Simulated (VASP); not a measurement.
Set up this calculation in VASP 6.6.1, as the native input.

```yaml
Task: single point
Functional: PBE
Potentials_or_basis: VASP PAW PBE potentials, release 64 (Mn_pv, O)
Cutoff: 520 eV
k_mesh: 14 × 14 × 14
Occupations: gaussian, width 0.05 eV
Spin: no spin polarisation
Dipole_correction: no
Further_INCAR_settings: ALGO = Normal; EDIFF = 1e-06; NBANDS = 16
```

The structure of MnO (Manganosite) lies in POSCAR:

```
MnO
1.0
    0.0000000000      2.0373341943      2.0373341943
    2.0373341943      0.0000000000      2.0373341943
    2.0373341943      2.0373341943      0.0000000000
Mn O
1 1
Direct
    0.0000000000      0.0000000000      0.0000000000
    0.5000000000      0.5000000000      0.5000000000
```

This cell differs from its parent crystal: volume scaled by 0.980.

These files were run (other wordings do the same):

INCAR

```
PREC     = Accurate       # precision mode
ENCUT    = 520            # plane-wave cutoff, eV
EDIFF    = 1E-6           # SCF threshold, eV
ISMEAR   = 0              # smearing method
SIGMA    = 0.05           # smearing width, eV
LREAL    = False          # projectors in reciprocal space
LASPH    = True           # aspherical terms in the spheres
NELM     = 60             # most SCF steps
ALGO     = Normal         # electronic algorithm
ISIF     = 2              # what is computed and relaxed
LWAVE    = False          # write WAVECAR
LCHARG   = False          # write CHGCAR
GGA      = PE             # functional
NBANDS   = 16             # bands
```

KPOINTS

```
regular mesh
0
Gamma
  14 14 14
```

Potentials or basis: VASP PAW PBE potentials, release 64 (Mn_pv, O).

Run with:

```bash
$ cat potpaw_PBE.64/Mn_pv/POTCAR potpaw_PBE.64/O/POTCAR > POTCAR
$ mpirun -np 1 vasp_std > vasp.out
```

Results of the run:

| Quantity | Value |
| --- | --- |
| Pressure | 6.2 GPa |

Caveat: an odd number of electrons without spin polarisation forces a metal; a magnetic or distorted state may lie lower; the run has no spin polarisation.

It took 16 s on 1 thread of Intel(R) Xeon(R) Platinum 8259CL CPU @ 2.50GHz (Skylake/Cascade Lake), on a shared host, peak memory 0.16 GiB.
